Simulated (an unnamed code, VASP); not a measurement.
**In3Sb2 in VASP and in the unnamed code**

```xyz
10
Lattice="6.6539 0.0000 0.0000 0.0000 6.6539 0.0000 0.0000 0.0000 6.6539" Properties=species:S:1:pos:R:3 pbc="T T T"
In    0.0000    3.3270    3.3270
In    0.0000    3.3270    0.0000
In    3.3270    0.0000    3.3270
In    0.0000    0.0000    3.3270
In    3.3270    0.0000    0.0000
In    3.3270    3.3270    0.0000
Sb    1.6635    1.6635    1.6635
Sb    1.6635    4.9904    4.9904
Sb    4.9904    4.9904    1.6635
Sb    4.9904    1.6635    4.9904
```

Alike in both runs: task relaxation of cell and atoms; functional PBE; k mesh 4 × 4 × 4; occupations gaussian, width 0.1 eV; no spin polarisation.

|  | VASP | unnamed code |
| --- | --- | --- |
| version | VASP 6.6.1 | unnamed code |
| potentials or method | VASP PAW PBE potentials, release 64 (In_d, Sb) | scalar-relativistic, plane waves, PAW |
| plane-wave cutoff (eV) | 500 | 420 |
| valence electrons in the cell | 98 | 138 |

The unnamed code gave:

- gap on the k mesh at the Fermi level, each at its own relaxed structure (eV): none
- relaxed volume (Å³/atom): 36.15
- relaxed length of the cell vector where the two differ most in proportion (Å): 7.124

Problem. Which values does VASP return?

Solution. gap on the k mesh at the Fermi level, each at its own relaxed structure (eV): none; relaxed volume (Å³/atom): 36.05; relaxed length of the cell vector where the two differ most in proportion (Å): 7.117.

A gap of «none» marks a metal or a gap that the smearing closes. VASP's potentials hold 98 valence electrons a cell and the unnamed code's 138, so a difference there can come from the potentials and not from the codes.

Spin-orbit coupling is off throughout. Noted on VASP's run: the volume moved by over 15 %.

Cost of the runs:

- unnamed code: 44 s of wall time on 1 thread of an Intel Xeon 6975P-C (Granite Rapids), started by `dft run input.yaml --threads 1 --pin off --max-ram 2560MiB --backend cpu --events-out ev --progress --plain --runs-dir out`.

Each run was timed once on a host shared with other jobs, which can slow it. The unnamed code's time covers its whole relaxation, of 5 steps. The unnamed code was a development build. These times show the scale of the cost.
